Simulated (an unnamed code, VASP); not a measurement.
## KTaO3: VASP beside the unnamed code

POSCAR

```
KTaO3
1.0
    4.0165949357      0.0000000000      0.0000000000
    0.0000000000      4.0165949357      0.0000000000
    0.0000000000      0.0000000000      4.0165949357
K Ta O
1 1 3
Direct
    0.0000000000      0.0000000000      0.0000000000
    0.5000000000      0.5000000000      0.5000000000
    0.0000000000      0.5000000000      0.5000000000
    0.5000000000      0.5000000000      0.0000000000
    0.5000000000      0.0000000000      0.5000000000
```

Contents of INCAR.step1:

```
SYSTEM = KTaO3
ALGO = Normal
EDIFF = 1E-4
ENCUT = 520
GGA = PE
ISMEAR = 0
LASPH = .True.
LCHARG = .False.
LREAL = .False.
LWAVE = .True.
NBANDS = 27
NELM = 100
PREC = Accurate
SIGMA = 0.05
```

The input INCAR.step2:

```
SYSTEM = KTaO3
ALGO = Normal
EDIFF = 1E-6
ENCUT = 520
ISIF = 2
ISMEAR = 0
ISTART = 1
LASPH = .True.
LCHARG = .True.
LELF = .True.
LMIXTAU = .True.
LREAL = .False.
LVHAR = .True.
LWAVE = .False.
METAGGA = R2SCAN
NBANDS = 27
NELM = 100
PREC = Accurate
SIGMA = 0.05
```

Contents of KPOINTS:

```
k-points
0
Gamma
  6 6 6
  0 0 0
```

Input for the unnamed code:

```yaml
crystal:
  lattice:
    - [4.0165949357, 0.0, 0.0]
    - [0.0, 4.0165949357, 0.0]
    - [0.0, 0.0, 4.0165949357]
  atoms:
    - { symbol: K, position: [0.0, 0.0, 0.0] }
    - { symbol: Ta, position: [0.5, 0.5, 0.5] }
    - { symbol: O, position: [0.0, 0.5, 0.5] }
    - { symbol: O, position: [0.5, 0.5, 0.0] }
    - { symbol: O, position: [0.5, 0.0, 0.5] }
basis:
  ecutwfc: 500
  ecutrho_ratio: 4
kpoints:
  mp_grid: { grid: [6, 6, 6] }
hamiltonian:
  xc: r2scan
scf:
  occupations: { method: gaussian, width: 0.05 }
output:
  forces: true
  stress: true
  eigenvalues: true
```

Alike in both runs: task single point; functional r2SCAN; k mesh 6 × 6 × 6; occupations gaussian, width 0.05 eV; no spin polarisation.

|  | VASP | unnamed code |
| --- | --- | --- |
| version | VASP 6.6.1 | unnamed code |
| potentials or method | VASP PAW PBE potentials, release 64 (K_sv, Ta_pv, O) | scalar-relativistic, plane waves, PAW |
| plane-wave cutoff (eV) | 520 | 500 |
| valence electrons in the cell | 38 | 40 |

|  | VASP | unnamed code | unnamed code less VASP |
| --- | --- | --- | --- |
| gap on the k mesh at the Fermi level (eV) | 2.54 | 2.57 | +0.029 |
| least direct gap on the mesh (eV) | 3.20 | 3.22 | +0.017 |
| pressure (GPa) | -3.1 | -4.0 | -0.83 |

VASP's potentials were made for PBE, not for r2SCAN. The functional is the same, so the differences come from potentials, cutoffs and numerics. VASP's potentials hold 38 valence electrons a cell and the unnamed code's 40, so a difference there can come from the potentials and not from the codes.

Spin-orbit coupling is off throughout.

Cost of the runs:

- unnamed code: 1.7 s of wall time on 4 threads of an Arm Neoverse V1, started by `dft run input.yaml --threads 4 --pin off --max-ram 7168MiB --backend cpu --events-out ev --progress --plain --runs-dir out`.

Each time is that of a single run on a shared host, so it is rough. A time includes anything else that the run computed. The unnamed code was a development build.
